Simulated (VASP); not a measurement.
## GeRh: single point with PBE

Crystal: GeRh.

```
Ge Rh
1.0
     0.00000    2.53092    2.53092
     2.53092    0.00000    2.53092
     2.53092    2.53092    0.00000
Ge Rh
1 1
Direct
  0.00000 0.00000 0.00000
  0.50000 0.50000 0.50000
```

* Program: VASP 6.6.1
* Task: single point
* Functional: PBE
* Potentials or basis: VASP PAW PBE potentials, release 64 (Ge_d, Rh_pv)
* Cutoff: 520 eV
* k mesh: 18 × 18 × 18
* Occupations: gaussian, width 0.1 eV
* Spin: no spin polarisation
* Dipole correction: no
* k mesh for the DOS: 27 × 27 × 27
* Occupations for the DOS: tetrahedron
* Further INCAR settings: ALGO = Normal; EDIFF = 1e-06

| Item | Value |
| --- | --- |
| Valence electrons inside the program's atomic spheres | Ge 12.35; Rh 13.92 |

Levels at points of the mesh, in eV from the Fermi level:
```
           k point  band 12  band 13  band 14  band 15  band 16  band 17
(0.00, 0.00, 0.00)    -2.60    -2.38    -2.38     3.15     3.15     3.15
```

Run time: 2.9 min on 1 thread of Intel(R) Xeon(R) 6975P-C (Granite Rapids), on a shared host, peak memory 0.44 GiB.

Caveat: an odd number of electrons without spin polarisation forces a metal; a magnetic or distorted state may lie lower.
